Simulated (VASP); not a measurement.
**Ba3Hg: relaxation of cell and atoms with PBE**

Crystal: Ba3Hg.

```
Ba Hg
1.0
    -2.49418    2.49418    5.57141
     2.49418   -2.49418    5.57141
     2.49418    2.49418   -5.57141
Ba Hg
3 1
Direct
  0.50000 0.50000 0.00000
  0.25000 0.75000 0.50000
  0.75000 0.25000 0.50000
  0.00000 0.00000 0.00000
```

```
Program                : VASP 6.6.1
Task                   : relaxation of cell and atoms
Functional             : PBE
Potentials or basis    : VASP PAW PBE potentials, release 64 (Ba_sv, Hg_sv_GW)
Cutoff                 : 550 eV
k mesh                 : 6 × 6 × 6
Occupations            : gaussian, width 0.1 eV
Spin                   : no spin polarisation
Dipole correction      : no
Further INCAR settings : ALGO = Normal; EDIFF = 1e-07; IBRION = 2; EDIFFG = -0.04; NSW = 90; ISIF = 3
```

```yaml
Relaxed_volume: 45.96 Å³/atom
Relaxed_cell: a = 7.255 Å, b = 7.255 Å, c = 7.255 Å, α = 135.68°, β = 135.68°, γ = 64.47°
Space_group_after_relaxing_to_0.1_Å: I4/mmm (No. 139)
Energy_gained_by_relaxing: 158.7 meV/atom
Ionic_steps: 7
Pressure_after_relaxing: 0.0 GPa
Band_gap_on_the_k_mesh: zero (bands 25 and 26 overlap by 0.36 eV)
```

Stress tensor (GPa, compression positive):
```
-0.09  0.00  0.00
 0.00 -0.09  0.00
 0.00  0.00  0.06
```

Step by step:
```
step  energy change (eV)  largest force (eV/Å)  pressure (GPa)  volume (Å³)
   1              0.0000                0.0000            5.84       138.64
   2             -0.5604                0.0000            1.42       165.57
   3             -0.6243                0.0000            0.39       177.31
   4             -0.6304                0.0000            0.05       182.16
   5             -0.6305                0.0000           -0.01       183.11
   6             -0.6319                0.0000           -0.02       183.30
   7             -0.6347                0.0000           -0.04       183.84
```

Final structure:
```
Ba Hg
1.0
    -2.73658    2.73658    6.13708
     2.73658   -2.73658    6.13708
     2.73658    2.73658   -6.13708
Ba Hg
3 1
Direct
  0.50000 0.50000 0.00000
  0.25000 0.75000 0.50000
  0.75000 0.25000 0.50000
  0.00000 0.00000 0.00000
```

Levels at points of the mesh, in eV from the Fermi level:
```csv
k point,band 21,band 22,band 23,band 24,band 25,band 26,band 27,band 28,band 29,band 30
"(0.00, 0.00, 0.00)",-6.66,-4.94,-1.34,-0.93,0.15,0.30,0.30,1.16,1.46,1.64
"(0.50, 0.00, 0.00)",-6.63,-4.18,-1.48,-0.49,-0.07,0.05,0.56,0.92,1.74,1.75
"(0.50, 0.50, 0.00)",-6.64,-4.32,-0.69,-0.36,-0.22,-0.17,0.64,0.75,1.47,1.55
"(0.50, 0.50, 0.50)",-6.66,-4.52,-1.83,-1.11,0.18,0.18,0.19,0.27,1.15,1.81
```

Wall time 20 min on 1 thread of Intel(R) Xeon(R) Platinum 8375C CPU @ 2.90GHz (Ice Lake), with other jobs on the host, peak memory 0.48 GiB.

Caveat: the volume moved by over 15 % at a fixed basis, so the end points are rough; spin-orbit coupling is left out, which moves the levels of the heavy elements.
